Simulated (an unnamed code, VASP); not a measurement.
## Two plane-wave programs on N

File INCAR:

```
PREC = Accurate
ENCUT = 600
EDIFF = 1E-6
ISMEAR = 0
SIGMA = 0.02
LREAL = F
LASPH = T
NELM = 60
ALGO = Normal
ISIF = 3
LWAVE = F
LCHARG = F
GGA = PS
IBRION = 2
NSW = 100
EDIFFG = -0.01
```

File KPOINTS:

```
Automatic mesh
0
Gamma
  6 6 4
```

The input POSCAR:

```
N
1.0
    4.3884438668      0.0000000000      0.0000000000
    0.0000000000      4.3884438668      0.0000000000
    0.0000000000      0.0000000000      5.7196273527
N
4
Direct
    0.9113997444      0.9113997444      0.0000000000
    0.5886002556      0.4113997444      0.5000000000
    0.0886002556      0.0886002556      0.0000000000
    0.4113997444      0.5886002556      0.5000000000
```

Input for the unnamed code:

```yaml
crystal:
  lattice:
    - [4.3884438668, 0.0, 0.0]
    - [0.0, 4.3884438668, 0.0]
    - [0.0, 0.0, 5.7196273527]
  atoms:
    - { symbol: "N", position: [0.9113997444, 0.9113997444, 0.0] }
    - { symbol: "N", position: [0.5886002556, 0.4113997444, 0.5] }
    - { symbol: "N", position: [0.0886002556, 0.0886002556, 0.0] }
    - { symbol: "N", position: [0.4113997444, 0.5886002556, 0.5] }
basis:
  ecutwfc: 420
kpoints:
  mp_grid: { grid: [6, 6, 4] }
hamiltonian:
  xc: pbesol
scf:
  occupations: { method: gaussian, width: 0.02 }
output:
  forces: true
  stress: true
  eigenvalues: true
relax:
  adjacent_minimum: "off"
  f_tol: 0.01
  max_steps: 80
  cell: { stress_tol: 0.05 }
```

Alike in both runs: task relaxation of cell and atoms; functional PBEsol; k mesh 6 × 6 × 4; occupations gaussian, width 0.02 eV; no spin polarisation.

|  | VASP | unnamed code |
| --- | --- | --- |
| version | VASP 6.6.1 | unnamed code |
| potentials or method | VASP PAW PBE potentials, release 64 (N) | scalar-relativistic, plane waves, PAW |
| plane-wave cutoff (eV) | 600 | 420 |
| valence electrons in the cell | 20 | 20 |

```csv
,VASP,unnamed code,unnamed code less VASP
"gap on the k mesh at the Fermi level, each at its own relaxed structure (eV)",6.90,7.34,+0.441
relaxed volume (Å³/atom),23.66,27.54,+3.876
relaxed length of the cell vector where the two differ most in proportion (Å),4.157,4.388,+0.2311
```

VASP's potentials were made for PBE, not for PBEsol. One of these differences is far larger than is usual between the two programs; its cause wasn't traced.

Noted on VASP's run: the standard files for N, O and F lose accuracy on very short bonds.
